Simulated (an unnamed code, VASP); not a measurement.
# Two plane-wave programs on ZnO

```
Zn O
1.0
     3.24931    0.00000    0.00000
    -1.62465    2.81398    0.00000
     0.00000    0.00000    5.20571
Zn O
2 2
Direct
  0.66667 0.33333 0.00000
  0.33333 0.66667 0.50000
  0.33333 0.66667 0.87901
  0.66667 0.33333 0.37901
```

Alike in both runs: task single point; functional PBE; k mesh 9 × 9 × 5; occupations gaussian, width 0.016 eV; no spin polarisation.

|  | VASP | unnamed code |
| --- | --- | --- |
| version | VASP 6.6.1 | unnamed code |
| potentials or method | VASP PAW PBE potentials, release 64 (Zn, O_h) | unnamed-code PAW |
| plane-wave cutoff (eV) | 1340 | 420 |
| valence electrons in the cell | 36 | 36 |

|  | VASP | unnamed code | unnamed code less VASP |
| --- | --- | --- | --- |
| gap on the k mesh at the Fermi level (eV) | 0.79 | 0.80 | +0.012 |
| least direct gap on the mesh (eV) | 0.79 | 0.80 | +0.012 |
| pressure (GPa) | 5.8 | 4.9 | -0.91 |
| traceless stress, the component that is largest in VASP (GPa) | 1.16 | 1.14 | -0.026 |
| rms of the force components (eV/Å) | 0.042 | 0.040 | -0.0020 |

Atom by atom the forces differ by 0.002 eV/Å (rms over components).

Noted on the unnamed code's run: odd divisions of the mesh miss points on the zone boundary, where band edges often lie, so the gap on the mesh can be too wide.

Run times:

- unnamed code: 5.1 s of wall time on 2 threads of an Intel Xeon at 2.5 GHz (Skylake/Cascade Lake), started by `dft run input.yaml --threads 2 --pin off --max-ram 5632MiB --backend cpu --events-out ev --progress --plain --runs-dir out`.

Each run was timed once on a shared host, so it is rough. A run may also have computed things that aren't shown. The unnamed code was a development build.
